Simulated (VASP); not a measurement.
Input of a VASP 6.6.1 run:

The input INCAR:

```
SYSTEM = RbBr
  PREC = Accurate
  ENCUT = 600
  EDIFF = 1E-8
  ISMEAR = 0
  SIGMA = 0.01
  LREAL = .False.
  LASPH = .True.
  NELM = 100
  ALGO = Normal
  ISIF = 3
  LWAVE = .False.
  LCHARG = .False.
  GGA = PS
  IBRION = 6
  NFREE = 2
  POTIM = 0.015
  NSW = 1
```

KPOINTS

```
Automatic mesh
0
Gamma
  6 6 6
  0 0 0
```

The input POSCAR:

```
RbBr
1.0
    3.7049346666      0.0000000000      0.0000000000
    0.0000000000      3.7049346666      0.0000000000
    0.0000000000      0.0000000000      3.7049346666
Rb Br
1 1
Direct
    0.0000000000      0.0000000000      0.0000000000
    0.5000000000      0.5000000000      0.5000000000
```

Potentials or basis: VASP PAW PBE potentials, release 64 (Rb_sv, Br).

Run with:

```console
$ cat potpaw_PBE.64/Rb_sv/POTCAR potpaw_PBE.64/Br/POTCAR > POTCAR
$ mpirun -np 1 vasp_std > vasp.out
```

(1) What does it give for the elastic constants C11, C12, C44?

(2) What does it give for the Voigt bulk modulus?

(3) Predict the highest phonon frequency at Γ, LO-TO splitting left out.

Answers

(1) 88, 48, 36 GPa.

(2) 61 GPa.

(3) 148 cm⁻¹.

Pressure term: the cell is under a pressure of 10.2 GPa, the mean of the first three numbers on the first "in kB" line of OUTCAR. By the convention of its IBRION = 6 tables, VASP leaves the pressure out of the nine constants of the upper-left block (C11, C12, …, C33). The slopes of stress against strain, which give the moduli and decide stability, include it. So 10.2 GPa was added to those nine, and the others, such as C44, are unchanged. That makes C11 88 GPa in place of 78, and the Voigt bulk modulus 61 GPa in place of 51.

Caveat: the cell is under stress, which shifts elastic constants; the PAW data sets were made with another functional, which shifts forces and pressure a little.

Cost: the PBEsol elastic-constant run behind this (2 atoms in its input) took 9.4 min of wall time on one MPI rank of virtual AMD Turin. The host was shared, so the time is rough.
